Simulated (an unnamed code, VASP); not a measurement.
Two plane-wave programs on Cu3Pd

Contents of INCAR:

```
AGGAC = 1.0
AGGAX = 1.0
ALDAC = 0.0
ALDAX = 1.0
ALGO = Normal
EDIFF = 1E-6
ENCUT = 600
GGA = B5
GGA_COMPAT = False
ISIF = 2
ISMEAR = 1
LASPH = True
LCHARG = False
LREAL = False
LWAVE = False
NBANDS = 30
NELM = 120
PREC = Accurate
SIGMA = 0.1
```

Contents of KPOINTS:

```
k-points
0
Gamma
  6 6 6
```

The input POSCAR:

```
Cu3Pd
1.0
    3.6970000000      0.0000000000      0.0000000000
    0.0000000000      3.6970000000      0.0000000000
    0.0000000000      0.0000000000      3.6590000000
Cu Pd
3 1
Direct
    0.0000000000      0.5000000000      0.5000000000
    0.5000000000      0.0000000000      0.5000000000
    0.5000000000      0.5000000000      0.0000000000
    0.0000000000      0.0000000000      0.0000000000
```

Input for the unnamed code:

```yaml
crystal:
  lattice:
    - [3.697, 0.0, 0.0]
    - [0.0, 3.697, 0.0]
    - [0.0, 0.0, 3.659]
  atoms:
    - { symbol: Cu, position: [0.0, 0.5, 0.5] }
    - { symbol: Cu, position: [0.5, 0.0, 0.5] }
    - { symbol: Cu, position: [0.5, 0.5, 0.0] }
    - { symbol: Pd, position: [0.0, 0.0, 0.0] }
basis:
  ecutwfc: 450.0
kpoints:
  mp_grid:
    grid: [6, 6, 6]
hamiltonian:
  xc: blyp
  pseudopotentials:
    kind: paw
scf:
  occupations:
    method: cold
    width: 0.1
output:
  stress: true
```

Alike in both runs: task single point; functional BLYP; k mesh 6 × 6 × 6; no spin polarisation.

|  | VASP | unnamed code |
| --- | --- | --- |
| version | VASP 6.6.1 | unnamed code |
| potentials or method | VASP PAW PBE potentials, release 64 (Cu, Pd), cutoff 600 eV | plane waves, PAW |
| occupations | methfessel-paxton of order 1, width 0.1 eV | cold, width 0.1 eV |
| valence electrons in the cell | 43 | 75 |

```tsv
	VASP	unnamed code	unnamed code less VASP
pressure (GPa)	14.4	13.6	-0.77
traceless stress, the component that is largest in VASP (GPa)	0.23	0.28	+0.043
```

VASP's potentials were made for PBE, not for BLYP. VASP's potentials hold 43 valence electrons a cell and the unnamed code's 75, so a difference there can come from the potentials and not from the codes.
